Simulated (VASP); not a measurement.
Input of a VASP 6.6.1 run:

INCAR

```
  PREC = Accurate
  ENCUT = 500
  EDIFF = 1E-6
  ISMEAR = 1
  SIGMA = 0.05
  LREAL = False
  LASPH = True
  NELM = 120
  ALGO = Normal
  ISIF = 2
  LWAVE = False
  LCHARG = False
  NBANDS = 49
  GGA_COMPAT = False
```

Contents of KPOINTS:

```
Automatic mesh
0
Gamma
  8 8 1
```

POSCAR

```
MoS2
1.0
    3.1840160000      0.0000000000      0.0000000000
   -1.5920080000      2.7574380000      0.0000000000
    0.0000000000      0.0000000000     28.3873200000
Mo S
3 6
Direct
    0.6666670000      0.3333330000      0.0000000000
    0.3333330000      0.6666670000      0.7718350000
    0.3333330000      0.6666670000      0.2281650000
    0.3333330000      0.6666670000      0.0546660000
    0.6666670000      0.3333330000      0.8265070000
    0.6666670000      0.3333330000      0.2828120000
    0.3333330000      0.6666670000      0.9453340000
    0.6666670000      0.3333330000      0.7171880000
    0.6666670000      0.3333330000      0.1734930000
```

Potentials or basis: VASP PAW LDA potentials, release 64 (Mo_sv, S).

Run with:

```console
$ cat potpaw_LDA.64/Mo_sv/POTCAR potpaw_LDA.64/S/POTCAR > POTCAR
$ mpirun -np 1 vasp_std > vasp.out
```

Problem. Predict the band gap on the k mesh.

Solution. 1.33 eV (least direct gap 1.94 eV).

Problem. Estimate the largest force.

Solution. 0.379 eV/Å.

Forces on the atoms (eV/Å):
```
Mo   0.000  0.000  0.000
Mo   0.000  0.000  0.002
Mo   0.000  0.000 -0.002
S    0.000  0.000 -0.292
S    0.000  0.000 -0.292
S    0.000  0.000 -0.379
S    0.000  0.000  0.292
S    0.000  0.000  0.379
S    0.000  0.000  0.292
```

Caveat: there is no dipole correction, which matters where the two faces differ.

Run time: the LDA single point behind this (9 atoms in its input) took 2.8 min of wall time on one MPI rank of Intel Xeon (Emerald Rapids). The host was shared with other jobs.
